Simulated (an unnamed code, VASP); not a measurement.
**Two plane-wave programs on WC4**

```
CELL_PARAMETERS angstrom
2.51106 0.00000 0.00000
0.00000 4.34929 0.00000
0.00000 0.00000 14.00772
ATOMIC_POSITIONS crystal
W 0.00000 0.00000 0.00000
W 0.50000 0.50000 0.00000
C 0.50000 0.16667 0.34248
C 0.00000 0.66667 0.34248
C 0.00000 0.33333 0.34248
C 0.50000 0.83333 0.34248
C 0.00000 0.33333 0.65752
C 0.50000 0.83333 0.65752
C 0.50000 0.16667 0.65752
C 0.00000 0.66667 0.65752
```

Alike in both runs: task single point; functional PBE; k mesh 8 × 6 × 2; occupations gaussian, width 0.2 eV; no spin polarisation.

|  | VASP | unnamed code |
| --- | --- | --- |
| version | VASP 6.6.1 | unnamed code |
| potentials or method | VASP PAW PBE potentials, release 64 (W_sv, C) | scalar-relativistic, plane waves, PAW |
| plane-wave cutoff (eV) | 520 | 420 |
| valence electrons in the cell | 60 | 60 |

```tsv
	VASP	unnamed code	unnamed code less VASP
gap on the k mesh at the Fermi level (eV)	none	none	-
pressure (GPa)	1.4	0.9	-0.49
traceless stress, the component that is largest in VASP (GPa)	-1.35	-0.81	+0.542
rms of the force components (eV/Å)	0.007	0.007	+0.0002
```

Atom by atom the forces differ by 0.000 eV/Å (rms over components). A gap of «none» marks a metal or a gap that the smearing closes. With one functional, cell and mesh, what is left measures potentials, basis and numerics.

Neither program's run includes spin-orbit coupling.

Run times:

|  | VASP | unnamed code |
| --- | --- | --- |
| wall time | not given | 5 s |
| run on | 1 core | 1 thread |
| processor | AMD EPYC 9R45 (Zen 5) | AMD EPYC 9R45 (Zen 5) |
| launch command | `mpirun -np 1 vasp_std > vasp.out` | `dft run input.yaml --threads 1 --pin off --max-ram 2560MiB --backend cpu --events-out ev --progress --plain --runs-dir out` |

Each run was timed once on a shared host, so it is rough. A run may also have computed things that aren't shown. The unnamed code was a development build. These times show the scale of the cost.
